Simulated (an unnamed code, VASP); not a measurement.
Fe: VASP beside the unnamed code

INCAR

```
PREC = Accurate ; ENCUT = 600
EDIFF = 1E-6 ; ISMEAR = 0
SIGMA = 0.1 ; LREAL = F
LASPH = T ; NELM = 150
ALGO = Normal ; ISIF = 3
LWAVE = F ; LCHARG = F
ISPIN = 2 ; MAGMOM = 3.01
LORBIT = 11 ; LMAXMIX = 4
GGA = PE ; IBRION = 2
NSW = 80 ; EDIFFG = -0.01
```

Contents of KPOINTS:

```
regular mesh
0
Gamma
  20 20 20
```

Contents of POSCAR:

```
Fe
1.0
    0.0000000000      1.8271537519      1.8271537519
    1.8271537519      0.0000000000      1.8271537519
    1.8271537519      1.8271537519      0.0000000000
Fe
1
Direct
    0.0000000000      0.0000000000      0.0000000000
```

Input for the unnamed code:

```yaml
crystal:
  lattice:
    - [0.0, 1.8271537519, 1.8271537519]
    - [1.8271537519, 0.0, 1.8271537519]
    - [1.8271537519, 1.8271537519, 0.0]
  atoms:
    - { symbol: Fe, position: [0.0, 0.0, 0.0], spin: 3.01 }
basis:
  ecutwfc: 420
kpoints:
  mp_grid: { grid: [20, 20, 20] }
hamiltonian:
  xc: pbe
scf:
  occupations: { method: gaussian, width: 0.1 }
output:
  forces: true
  stress: true
  eigenvalues: true
  populations: true
magnetization:
  spin_polarized: true
relax:
  adjacent_minimum: "off"
  f_tol: 0.01
  max_steps: 60
  cell: { stress_tol: 0.1 }
```

Alike in both runs: task relaxation of cell and atoms; functional PBE; k mesh 20 × 20 × 20; occupations gaussian, width 0.1 eV; collinear spin.

|  | VASP | unnamed code |
| --- | --- | --- |
| version | VASP 6.6.1 | unnamed code |
| potentials or method | VASP PAW PBE potentials, release 64 (Fe) | scalar-relativistic, plane waves, PAW |
| plane-wave cutoff (eV) | 600 | 420 |
| valence electrons in the cell | 8 | 16 |

```csv
,VASP,unnamed code,unnamed code less VASP
"gap on the k mesh at the Fermi level, each at its own relaxed structure (eV)",none,none,-
net moment per atom (μB),2.60,2.60,+0.002
size of the moment on the site where the two differ most (μB),2.60,2.65,+0.048
relaxed volume (Å³/atom),12.04,12.06,+0.019
relaxed length of the cell vector where the two differ most in proportion (Å),2.573,2.574,+0.0014
```

Site moments also hang on the region over which each program counts them. A gap of «none» marks a metal or a gap that the smearing closes. VASP's potentials hold 8 valence electrons a cell and the unnamed code's 16, so a difference there can come from the potentials and not from the codes.

Cost of the runs:

|  | VASP | unnamed code |
| --- | --- | --- |
| wall time | not given | 92 s |
| run on | 1 core | 1 thread |
| processor | AMD EPYC 7R43 (Zen 3) | not recorded |
| launch command | `mpirun -np 1 vasp_std > vasp.out` | `dft run input.yaml --threads 1 --pin off --max-ram 1331MiB --backend cpu --events-out ev --progress --plain --runs-dir out` |

Each time is that of a single run on a host shared with other jobs, which can slow it. The unnamed code's time covers its whole relaxation, of 4 steps. The unnamed code was a development build. These times show the scale of the cost.
